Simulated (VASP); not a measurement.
The system is Rh.

```xyz
4
Lattice="2.6917 0.0000 0.0000 -1.3459 2.3311 0.0000 0.0000 0.0000 8.7981" Properties=species:S:1:pos:R:3 pbc="T T T"
Rh    0.0000    0.0000    0.0000
Rh    0.0000    1.5541    2.1995
Rh    0.0000    0.0000    4.3990
Rh    1.3459    0.7770    6.5986
```

This isn't the form of Rh at room conditions, which is fcc.

Base run:

```yaml
Program: VASP 6.6.1
Functional: PBEsol
Potentials_or_basis: VASP PAW PBE potentials, release 64 (Rh_pv)
Cutoff: 500 eV
k_mesh: 11 × 11 × 3
Occupations: methfessel-paxton, width 0.1 eV
Spin: no spin polarisation
```

Its results: band gap on the k mesh zero (bands 30 and 31 overlap by 1.64 eV); pressure -5.7 GPa.

Q: The run is repeated on the same cell with these changes: functional from PBEsol to BLYP. What comes out?

A: Band gap on the k mesh zero (bands 30 and 31 overlap by 1.65 eV); pressure 19.6 GPa.

BLYP binds less tightly than PBEsol, so the same cell stands under more pressure.

Caveats: the PAW data sets were made with another functional, which shifts forces and pressure a little; the cell stands under tension (at least some runs); the cell stands under pressure (at least some runs).

Wall times with 4 atoms in the input: BLYP single point, 27 s; PBEsol single point, 53 s. They ran on one MPI rank of Intel Xeon 8481C. Launch command: `mpirun -np 1 vasp_std > vasp.out`. The times give a sense of scale, and aren't a controlled comparison. The hosts were shared with other jobs, which can slow a run.
